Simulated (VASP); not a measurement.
A run of VASP 6.6.1:

File INCAR:

```
SYSTEM = Ir
ALGO     = Fast           ! electronic algorithm
EDIFF    = 1E-6           ! SCF threshold, eV
ENCUT    = 520            ! plane-wave cutoff, eV
GGA      = PE             ! functional
ISIF     = 2              ! what is computed and relaxed
ISMEAR   = 0              ! smearing method
LASPH    = .True.         ! aspherical terms in the spheres
LCHARG   = .True.         ! write CHGCAR
LELF     = .True.         ! ELF
LREAL    = .False.        ! projectors in reciprocal space
LVHAR    = .True.       
LWAVE    = .False.        ! write WAVECAR
NBANDS   = 26             ! bands
NELM     = 60             ! most SCF steps
PREC     = Accurate       ! precision mode
SIGMA    = 0.1            ! smearing width, eV
```

The input KPOINTS:

```
k-points
0
Gamma
  18 18 6
  0 0 0
```

POSCAR

```
Ir
1.0
    2.7394875990      0.0000000000      0.0000000000
   -1.3697437995      2.3724658540      0.0000000000
    0.0000000000      0.0000000000      8.9400101806
Ir
4
Direct
    0.0000000000      0.0000000000      0.0000000000
    0.3333333333      0.6666666667      0.2500000000
    0.0000000000      0.0000000000      0.5000000000
    0.6666666667      0.3333333333      0.7500000000
```

Potentials or basis: VASP PAW PBE potentials, release 64 (Ir).

Run with:

```console
$ cat potpaw_PBE.64/Ir/POTCAR > POTCAR
$ mpirun -np 1 vasp_std > vasp.out
```

Hardware: 1 thread of Intel(R) Xeon(R) 6975P-C (Granite Rapids) (shared host).

**Question.** How long does it take, and how much memory?

**Answer.** Run time: 96 s on 1 thread of Intel(R) Xeon(R) 6975P-C (Granite Rapids), with other jobs on the host, peak memory 0.29 GiB. Counts: scf iterations 16, k points 148.
